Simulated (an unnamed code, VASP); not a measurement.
# One calculation of NaHg2, two programs

```
Na Hg
1.0
     4.95600    0.00000    0.00000
    -2.47800    4.29202    0.00000
     0.00000    0.00000    3.09236
Na Hg
1 2
Direct
  0.00000 0.00000 0.00000
  0.33333 0.66667 0.50000
  0.66667 0.33333 0.50000
```

Alike in both runs: functional LDA; k mesh 12 × 12 × 14; occupations fermi-dirac, width 0.15 eV; no spin polarisation.

The unnamed code relaxed the structure, and its values are those at the end. VASP's run is a single point on that final structure, the one shown.

|  | VASP | unnamed code |
| --- | --- | --- |
| version | VASP 6.6.1 | unnamed code |
| potentials or method | VASP PAW LDA potentials, release 64 (Na_pv, Hg) | scalar-relativistic, plane waves, PAW |
| plane-wave cutoff (eV) | 520 | 420 |
| valence electrons in the cell | 31 | 49 |

```tsv
	VASP	unnamed code	unnamed code less VASP
gap on the k mesh at the Fermi level (eV)	none	none	-
pressure (GPa)	0.4	0.0	-0.43
```

LDA's correlation is that of Perdew and Zunger in VASP and of Perdew and Wang (1992) in the unnamed code. A gap of «none» marks a metal or a gap that the smearing closes. VASP's potentials hold 31 valence electrons a cell and the unnamed code's 49, so a difference there can come from the potentials and not from the codes.

Neither program's run includes spin-orbit coupling.

Cost of the runs:

- unnamed code: 56 s of wall time on 1 thread of an Arm Neoverse V1, started by `dft run input.yaml --threads 1 --pin off --max-ram 3072MiB --backend cpu --events-out ev --progress --plain --runs-dir out`.

Each run was timed once on a host shared with other jobs, which can slow it. The unnamed code's time covers its whole relaxation, of 4 steps. The unnamed code was a development build.
